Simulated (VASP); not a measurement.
# RaSe (Pm-3m) in VASP: settings compared

The runs below take RaSe through single point, with PBE, HSE06.

Everything below comes from runs of VASP 6.6.1. Logs are shortened: lines on timing, memory, paths and dates and some standing lists are left out, and cuts for length are marked.

## (1) The cell of the first run

Symmetry: Pm-3m, No. 221, cubic system. Conventional cell: a = 4.253 Å, b = 4.253 Å, c = 4.253 Å, α = 90.00°, β = 90.00°, γ = 90.00°. Within 4.8 Å of Ra (site symmetry m-3m) lie 8 Se at 3.68 Å and 6 Ra at 4.25 Å. Within 4.8 Å of Se (site symmetry m-3m) lie 8 Ra at 3.68 Å and 6 Se at 4.25 Å.

## (2) Single point, PBE

File INCAR:

```
SYSTEM = RaSe
  PREC = Accurate
  ENCUT = 520
  EDIFF = 1E-6
  ISMEAR = 0
  SIGMA = 0.05
  LREAL = .FALSE.
  LASPH = .TRUE.
  NELM = 100
  ALGO = Normal
  ISIF = 2
  LWAVE = .FALSE.
  LCHARG = .FALSE.
  GGA = PE
  NBANDS = 15
```

File KPOINTS:

```
regular mesh
0
G
  6 6 6
  0 0 0
```

File POSCAR:

```
RaSe
1.0
    4.2531933555      0.0000000000      0.0000000000
    0.0000000000      4.2531933555      0.0000000000
    0.0000000000      0.0000000000      4.2531933555
Ra Se
1 1
Direct
    0.0000000000      0.0000000000      0.0000000000
    0.5000000000      0.5000000000      0.5000000000
```

Potentials or basis: VASP PAW PBE potentials, release 64 (Ra_sv, Se).

On the command line:

```sh
$ cat potpaw_PBE.64/Ra_sv/POTCAR potpaw_PBE.64/Se/POTCAR > POTCAR
$ mpirun -np 1 vasp_std > vasp.out
```

OUTCAR:

```text
SYSTEM = RaSe
   PREC = Accurate
   ENCUT = 520
   EDIFF = 1E-6
   ISMEAR = 0
   LREAL = .FALSE.
   LASPH = .TRUE.
   NELM = 100
   ISIF = 2
   GGA = PE

 ion  position               nearest neighbor table
   1  0.000  0.000  0.000-
   2  0.500  0.500  0.500-

  LATTYP: Found a simple cubic cell.
 ALAT       =     4.2531933555

  Lattice vectors:

 A1 = (   4.2531933555,   0.0000000000,   0.0000000000)
 A2 = (   0.0000000000,   4.2531933555,   0.0000000000)
 A3 = (   0.0000000000,   0.0000000000,   4.2531933555)

Analysis of symmetry for initial positions (statically):
=====================================================================
 Subroutine PRICEL returns:
 Original cell was already a primitive cell.

 Routine SETGRP: Setting up the symmetry group for a
 simple cubic supercell.

 Subroutine GETGRP returns: Found 48 space group operations
 (whereof 48 operations were pure point group operations)
 out of a pool of 48 trial point group operations.

The static configuration has the point symmetry O_h .

Analysis of symmetry for dynamics (positions and initial velocities):
=====================================================================
 Subroutine PRICEL returns:
 Original cell was already a primitive cell.

 Routine SETGRP: Setting up the symmetry group for a
 simple cubic supercell.

 Subroutine GETGRP returns: Found 48 space group operations
 (whereof 48 operations were pure point group operations)
 out of a pool of 48 trial point group operations.

The dynamic configuration has the point symmetry O_h .

 Subroutine INISYM returns: Found 48 space group operations
 (whereof 48 operations are pure point group operations),
 and found     1 'primitive' translations

----------------------------------------------------------------------------------------

                                     Primitive cell

  volume of cell :      76.9388

  direct lattice vectors                    reciprocal lattice vectors
     4.253193355  0.000000000  0.000000000     0.235117456  0.000000000  0.000000000
     0.000000000  4.253193355  0.000000000     0.000000000  0.235117456  0.000000000
     0.000000000  0.000000000  4.253193355     0.000000000  0.000000000  0.235117456

  length of vectors
     4.253193355  4.253193355  4.253193355     0.235117456  0.235117456  0.235117456

  position of ions in fractional coordinates (direct lattice)
     0.000000000  0.000000000  0.000000000
     0.500000000  0.500000000  0.500000000
[... 76 lines left out ...]
   IBRION =     -1    ionic relax: 0-MD 1-quasi-New 2-CG
   NFREE  =      0    steps in history (QN), initial steepest desc. (CG)
   ISIF   =      2    stress and relaxation
   ISYM   =      2    0-nonsym 1-usesym 2-fastsym
   POTIM  = 0.5000    time-step for ionic-motion
   TEBEG  =    0.0;   TEEND  =   0.0 temperature during run
   PSTRESS=    0.0 pullay stress
   NELECT =      16.0000    total number of electrons
   NUPDOWN=      -1.0000    fix difference up-down
   EMIN   =  10.00;   EMAX   =-10.00  energy-range for DOS
[... 5 lines left out ...]
     AMIX     =   0.40;   BMIX     =  1.00
     AMIX_MAG =   1.60;   BMIX_MAG =  1.00
  volume/ion in A,a.u.               =      38.47       259.60
  Fermi-wavevector in a.u.,A,eV,Ry     =   0.969914  1.832871 12.799440  0.940732
  Thomas-Fermi vector in A             =   2.100005
   LORBIT       =      0    0 simple, 1 ext, 2 COOP (PROOUT), +10 PAW based schemes
   GGA     = PE    functional components
   LHFCALC =     F    Hartree Fock is set to
   AEXX    =    0.0000 exact exchange contribution
   IVDW    =     0    specifies the selected vdW correction
   LEPSILON=     F    determine dielectric tensor
   LRPA    =     F    only Hartree local field effects (RPA)
 non-spin polarized calculation
 Gauss-broadening in eV      SIGMA  =   0.05
  energy-cutoff  :      520.00
  volume of cell :       76.94
 maximum number of plane-waves:      2103
 NGX is ok and might be reduce to    32
   NGX = 15   NGY = 15   NGZ = 15

 number of electron      15.9999998 magnetization

 Free energy of the ion-electron system (eV)
  ---------------------------------------------------
  ext. energy  EPLUGINS =         0.00000000
  ---------------------------------------------------
  free energy    TOTEN  =        -8.26985597 eV

  energy without entropy =       -8.26985597  energy(sigma->0) =       -8.26985597

 E-fermi :   2.9135     XC(G=0):  -8.7173

 val. band max:        2.6848275544   @ k =   0.5000   0.5000   0.0000
 cond. band min:       4.3196777603   @ k =   0.0000   0.0000   0.0000
 fundamental gap:      1.6348502059
 Fermi energy:         2.9134947581

 k-point     1 :       0.0000    0.0000    0.0000
  band No.  band energies     occupation
      1     -26.8105      2.00000
      2      -8.3810      2.00000
      3      -8.2878      2.00000
      4      -8.2878      2.00000
      5      -8.2878      2.00000
      6       2.5773      2.00000
      7       2.5773      2.00000
      8       2.5773      2.00000
      9       4.3197      0.00000
     10       4.4984      0.00000
     11       4.4984      0.00000
     12       9.0564      0.00000
     13       9.0564      0.00000
     14       9.0564      0.00000
[... 329 lines left out ...]
      2      -8.7097      2.00000
      3      -8.7097      2.00000
      4      -8.7097      2.00000
      5      -7.8980      2.00000
      6       0.5867      2.00000
      7       0.5867      2.00000
      8       0.5867      2.00000
      9       9.0503      0.00000
     10       9.0503      0.00000
     11       9.0503      0.00000
     12       9.4921      0.00000
     13       9.4921      0.00000
     14       9.4921      0.00000
     15      11.4157      0.00000

------------------------ aborting loop because EDIFF is reached ----------------------------------------

  FORCE on cell =-STRESS in cart. coord.  units (eV):
  Direction    XX          YY          ZZ          XY          YZ          ZX
  --------------------------------------------------------------------------------------
  -------------------------------------------------------------------------------------
  Total       -1.5552845     -1.5552845     -1.5552845      0.0000000      0.0000000     -0.0000000
  in kB      -32.3873218    -32.3873218    -32.3873218      0.0000000      0.0000000     -0.0000000
  external PRESSURE =     -32.3873218 kB  Pullay stress =       0.0000000 kB

 VOLUME and BASIS-vectors are now :
 -----------------------------------------------------------------------------
  energy-cutoff  :      520.00
  volume of cell :       76.94
      direct lattice vectors                 reciprocal lattice vectors
     4.253193355  0.000000000  0.000000000     0.235117456  0.000000000  0.000000000
     0.000000000  4.253193355  0.000000000     0.000000000  0.235117456  0.000000000
     0.000000000  0.000000000  4.253193355     0.000000000  0.000000000  0.235117456

 POSITION                                       TOTAL-FORCE (eV/Angst)
 -----------------------------------------------------------------------------------
      0.00000      0.00000      0.00000         0.000000      0.000000      0.000000
      2.12660      2.12660      2.12660         0.000000      0.000000      0.000000
 -----------------------------------------------------------------------------------
    total drift:                                0.000000      0.000000     -0.000000

  FREE ENERGIE OF THE ION-ELECTRON SYSTEM (eV)
  ---------------------------------------------------
  free  energy   TOTEN  =        -8.2698559652 eV

  energy  without entropy=       -8.2698559652  energy(sigma->0) =       -8.26985597
```

OSZICAR:

```text
N       E                     dE             d eps       ncg     rms          rms(c)
DAV:   1     0.103900244346E+03    0.10390E+03   -0.60121E+03   600   0.907E+02
DAV:   2     0.747358724229E+00   -0.10315E+03   -0.95571E+02   734   0.184E+02
DAV:   3    -0.849388790591E+01   -0.92412E+01   -0.91324E+01   880   0.605E+01
DAV:   4    -0.873598552454E+01   -0.24210E+00   -0.24186E+00   977   0.114E+01
DAV:   5    -0.874229682350E+01   -0.63113E-02   -0.63112E-02   925   0.134E+00    0.688E+00
DAV:   6    -0.829375666401E+01    0.44854E+00   -0.50201E-01   740   0.372E+00    0.489E+00
DAV:   7    -0.826447798514E+01    0.29279E-01   -0.25930E-01   782   0.275E+00    0.350E+00
DAV:   8    -0.827153665452E+01   -0.70587E-02   -0.59560E-02   693   0.137E+00    0.663E-01
DAV:   9    -0.826979960423E+01    0.17371E-02   -0.49027E-03   817   0.419E-01    0.321E-01
DAV:  10    -0.826990307770E+01   -0.10347E-03   -0.94319E-04   804   0.183E-01    0.844E-02
DAV:  11    -0.826985389785E+01    0.49180E-04   -0.17659E-04   824   0.668E-02    0.261E-02
DAV:  12    -0.826985713848E+01   -0.32406E-05   -0.18269E-05   790   0.285E-02    0.217E-02
DAV:  13    -0.826985594672E+01    0.11918E-05   -0.34271E-06   846   0.966E-03    0.106E-02
DAV:  14    -0.826985596518E+01   -0.18457E-07   -0.34152E-07   559   0.349E-03
   1 F= -.82698560E+01 E0= -.82698560E+01  d E =-.323286E-12
```

Run time: 9.9 s. Hardware: 1 thread of Intel Xeon 6975P-C (Granite Rapids), shared host; peak memory 0.19 GiB.

What came out:

```
Free energy            : -8.2699 eV
Pressure               : -3.2 GPa
Band gap on the k mesh : 1.63 eV (least direct gap 1.74 eV)
```

Caveat: the cell stands under tension; spin-orbit coupling is left out, which moves the levels of the heavy elements.

## (3) Single point, HSE06

This run uses another cell than the first one, of 33.71 Å³/atom.

File POSCAR:

```
RaSe
1.0
    4.0701219685      0.0000000000      0.0000000000
    0.0000000000      4.0701219685      0.0000000000
    0.0000000000      0.0000000000      4.0701219685
Ra Se
1 1
Direct
    0.0000000000      0.0000000000      0.0000000000
    0.5000000000      0.5000000000      0.5000000000
```

File INCAR.step1:

```
ALGO = Normal
EDIFF = 1E-5
ENCUT = 520
GGA = PE
ISIF = 2
ISMEAR = 0
LASPH = True
LCHARG = False
LREAL = False
LWAVE = True
NBANDS = 15
NELM = 100
PREC = Accurate
SIGMA = 0.05
```

File INCAR.step2:

```
ALGO = Normal
EDIFF = 1E-6
ENCUT = 520
GGA = PE
HFSCREEN = 0.2079
ISIF = 2
ISMEAR = 0
ISTART = 1
LASPH = True
LCHARG = False
LHFCALC = True
LREAL = False
LWAVE = False
NBANDS = 15
NELM = 100
PREC = Accurate
PRECFOCK = Normal
SIGMA = 0.05
```

File KPOINTS:

```
k-points
0
Gamma
  4 4 4
```

Potentials or basis: VASP PAW PBE potentials, release 64 (Ra_sv, Se).

On the command line:

```sh
$ cat potpaw_PBE.64/Ra_sv/POTCAR potpaw_PBE.64/Se/POTCAR > POTCAR
$ cp INCAR.step1 INCAR
$ mpirun -np 1 vasp_std > vasp.out
$ cp INCAR.step2 INCAR
$ mpirun -np 1 vasp_std > vasp.out
```

Run time: 3.9 min. Hardware: 1 thread of AMD EPYC 9R45 (Zen 5), shared host; peak memory 0.26 GiB.

It converged, with:

- Free energy: -9.6440 eV
- Pressure: -0.1 GPa
- Band gap on the k mesh: 2.50 eV (least direct gap 2.55 eV)

Levels at points of the mesh, in eV from the valence-band top:
```
           k point  band 5  band 6  band 7  band 8  band 9  band 10  band 11  band 12
(0.00, 0.00, 0.00)  -11.29   -0.05   -0.05   -0.05    2.50     2.50     3.25     8.02
(0.50, 0.00, 0.00)  -10.45   -3.17   -0.61   -0.61    3.65     6.07     7.15     7.59
(0.50, 0.50, 0.00)  -11.05   -1.32   -1.32    0.00    2.76     4.19     5.49     5.49
(0.50, 0.50, 0.50)  -11.63   -2.73   -2.73   -2.73    8.15     8.15     8.15     8.97
```

Caveat: the PAW data sets were made with another functional, which shifts forces and pressure a little; spin-orbit coupling is left out, which moves the levels of the heavy elements.

## (4) Single point, PBE (34.30 Å³/atom)

This run uses another cell than the first one, of 34.30 Å³/atom.

File INCAR:

```
SYSTEM = RaSe
PREC = Accurate
ENCUT = 520
EDIFF = 1E-6
ISMEAR = 0
SIGMA = 0.05
LREAL = .FALSE.
LASPH = .TRUE.
NELM = 100
ALGO = Fast
ISIF = 2
LWAVE = .FALSE.
LCHARG = .FALSE.
GGA = PE
NBANDS = 15
```

File KPOINTS:

```
Automatic mesh
0
G
  6 6 6
  0 0 0
```

File POSCAR:

```
RaSe
1.0
    4.0935304479      0.0000000000      0.0000000000
    0.0000000000      4.0935304479      0.0000000000
    0.0000000000      0.0000000000      4.0935304479
Ra Se
1 1
Direct
    0.0000000000      0.0000000000      0.0000000000
    0.5000000000      0.5000000000      0.5000000000
```

On the command line:

```sh
$ cat potpaw_PBE.64/Ra_sv/POTCAR potpaw_PBE.64/Se/POTCAR > POTCAR
$ mpirun -np 1 vasp_std > vasp.out
```

It took 14 s on 1 thread of AMD EPYC 9R45 (Zen 5), shared host; peak memory 0.15 GiB.

Results (log left out):

```yaml
Free_energy: -8.3618 eV
Pressure: 0.0 GPa
Band_gap_on_the_k_mesh: 1.70 eV (least direct gap 1.75 eV)
```

Levels at points of the mesh, in eV from the valence-band top:
```csv
k point,band 5,band 6,band 7,band 8,band 9,band 10,band 11,band 12
"(0.00, 0.00, 0.00)",-10.64,-0.04,-0.04,-0.04,1.70,1.70,2.25,6.87
"(0.50, 0.00, 0.00)",-9.80,-2.90,-0.56,-0.56,2.71,5.11,5.96,6.48
"(0.50, 0.50, 0.00)",-10.43,-1.19,-1.19,0.00,1.92,3.26,4.53,4.53
"(0.50, 0.50, 0.50)",-10.65,-2.45,-2.45,-2.45,7.02,7.02,7.02,7.64
```

Caveat: spin-orbit coupling is left out, which moves the levels of the heavy elements.

## (5) Single point, HSE06 (32.36 Å³/atom)

This run uses another cell than the first one, of 32.36 Å³/atom.

File POSCAR:

```
RaSe
1.0
    4.0151135771      0.0000000000      0.0000000000
    0.0000000000      4.0151135771      0.0000000000
    0.0000000000      0.0000000000      4.0151135771
Ra Se
1 1
Direct
    0.0000000000      0.0000000000      0.0000000000
    0.5000000000      0.5000000000      0.5000000000
```

File INCAR.step1:

```
PREC     = Accurate       # precision mode
ENCUT    = 520            # plane-wave cutoff, eV
EDIFF    = 1E-5           # SCF threshold, eV
ISMEAR   = 0              # smearing method
SIGMA    = 0.05           # smearing width, eV
LREAL    = F              # projectors in reciprocal space
LASPH    = T              # aspherical terms in the spheres
NELM     = 100            # most SCF steps
ALGO     = Normal         # electronic algorithm
ISIF     = 2              # what is computed and relaxed
LWAVE    = T              # write WAVECAR
LCHARG   = F              # write CHGCAR
GGA      = PE             # functional
NBANDS   = 15             # bands
```

File INCAR.step2:

```
PREC     = Accurate       # precision mode
ENCUT    = 520            # plane-wave cutoff, eV
EDIFF    = 1E-6           # SCF threshold, eV
ISMEAR   = 0              # smearing method
SIGMA    = 0.05           # smearing width, eV
LREAL    = F              # projectors in reciprocal space
LASPH    = T              # aspherical terms in the spheres
NELM     = 100            # most SCF steps
ALGO     = Normal         # electronic algorithm
ISIF     = 2              # what is computed and relaxed
LWAVE    = F              # write WAVECAR
LCHARG   = F              # write CHGCAR
GGA      = PE             # functional
LHFCALC  = T              # exact exchange
HFSCREEN = 0.2079         # screening, 1/A
PRECFOCK = Normal       
ISTART   = 1            
NBANDS   = 15             # bands
```

File KPOINTS:

```
Automatic mesh
0
Gamma
  4 4 4
```

On the command line:

```sh
$ cat potpaw_PBE.64/Ra_sv/POTCAR potpaw_PBE.64/Se/POTCAR > POTCAR
$ cp INCAR.step1 INCAR
$ mpirun -np 1 vasp_std > vasp.out
$ cp INCAR.step2 INCAR
$ mpirun -np 1 vasp_std > vasp.out
```

Wall time 6 min (1 thread of AMD EPYC 9R45 (Zen 5), shared host); peak memory 0.26 GiB.

Results (log left out):

| Quantity | Value |
| --- | --- |
| Free energy | -9.6307 eV |
| Pressure | 1.7 GPa |
| Band gap on the k mesh | 2.45 eV (least direct gap 2.46 eV) |

Levels at points of the mesh, in eV from the valence-band top:
```csv
k point,band 6,band 7,band 8,band 9,band 10,band 11
"(0.00, 0.00, 0.00)",-0.01,-0.01,-0.01,2.45,2.45,3.54
"(0.50, 0.00, 0.00)",-3.28,-0.64,-0.64,3.66,6.03,7.44
"(0.50, 0.50, 0.00)",-1.31,-1.31,0.00,2.79,4.28,5.55
"(0.50, 0.50, 0.50)",-2.88,-2.88,-2.88,8.44,8.44,8.44
```

Caveat: the PAW data sets were made with another functional, which shifts forces and pressure a little; spin-orbit coupling is left out, which moves the levels of the heavy elements. A k mesh can miss the band edges.

## (6) Summary

```tsv
level	cell	k mesh	grid for exact exchange (PRECFOCK)	share of exact exchange	screening parameter	gap on the mesh (eV)	pressure (GPa)
PBE	a = 4.253 Å, 2 atoms	6 × 6 × 6	-	-	-	1.63	-3.2
HSE06	a = 4.070 Å, 2 atoms	4 × 4 × 4	Normal	0.25	0.2079 1/Å	2.50	-0.1
PBE	a = 4.094 Å, 2 atoms	6 × 6 × 6	-	-	-	1.70	0.0
HSE06	a = 4.015 Å, 2 atoms	4 × 4 × 4	Normal	0.25	0.2079 1/Å	2.45	1.7
```

Alike in all rows: task single point; potentials or basis VASP PAW PBE potentials, release 64 (Ra_sv, Se); no spin polarisation; cutoff (eV) 520; smearing gaussian 0.05 eV.

Caveats: spin-orbit coupling is left out, which moves the levels of the heavy elements; the PAW data sets were made with another functional, which shifts forces and pressure a little (at least some runs); the cell stands under tension (at least some runs).

Absolute energies hang on the potentials; compare differences alone.
